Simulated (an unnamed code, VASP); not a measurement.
**Two plane-wave programs on Si2Bi**

```
CELL_PARAMETERS angstrom
3.72920 0.00000 0.00000
-1.86460 3.22959 0.00000
0.00000 0.00000 11.51692
ATOMIC_POSITIONS crystal
Si 0.33333 0.66667 0.95848
Si 0.66667 0.33333 0.45848
Si 0.33333 0.66667 0.54152
Si 0.66667 0.33333 0.04152
Bi 0.66667 0.33333 0.75000
Bi 0.33333 0.66667 0.25000
```

Change from the starting cell: species swapped into the VS2 type (P6_3/mmc, No. 194).

Alike in both runs: functional PBE; k mesh 6 × 6 × 2; occupations gaussian, width 0.1 eV; no spin polarisation.

The unnamed code relaxed the structure, and its values are those at the end. VASP's run is a single point on that final structure, the one shown.

|  | VASP | unnamed code |
| --- | --- | --- |
| version | VASP 6.6.1 | unnamed code |
| potentials or method | VASP PAW PBE potentials, release 64 (Si, Bi_d) | scalar-relativistic, plane waves, PAW |
| plane-wave cutoff (eV) | 520 | 420 |
| valence electrons in the cell | 46 | 46 |

The unnamed code gave:

| Property | Result |
| --- | --- |
| gap on the k mesh at the Fermi level (eV) | none |
| pressure (GPa) | 0.1 |
| rms of the force components (eV/Å) | 0.006 |

Q: What did VASP give for the same quantities?

A: gap on the k mesh at the Fermi level (eV): none; pressure (GPa): 0.0; rms of the force components (eV/Å): 0.001.

A gap of «none» marks a metal or a gap that the smearing closes.

Neither program's run includes spin-orbit coupling.

Cost of the runs:

|  | unnamed code | VASP |
| --- | --- | --- |
| wall time | 72 s | not given |
| run on | 1 thread | 1 core |
| processor | Intel Xeon Platinum 8259CL (Skylake/Cascade Lake) | virtual AMD Turin |
| launch command | `dft run input.yaml --threads 1 --pin off --max-ram 2560MiB --backend cpu --events-out ev --progress --plain --runs-dir out` | `mpirun -np 1 vasp_std > vasp.out` |

Each time is that of a single run on a shared host, so it is rough. The unnamed code's time covers its whole relaxation, of 15 steps. The unnamed code was a development build.
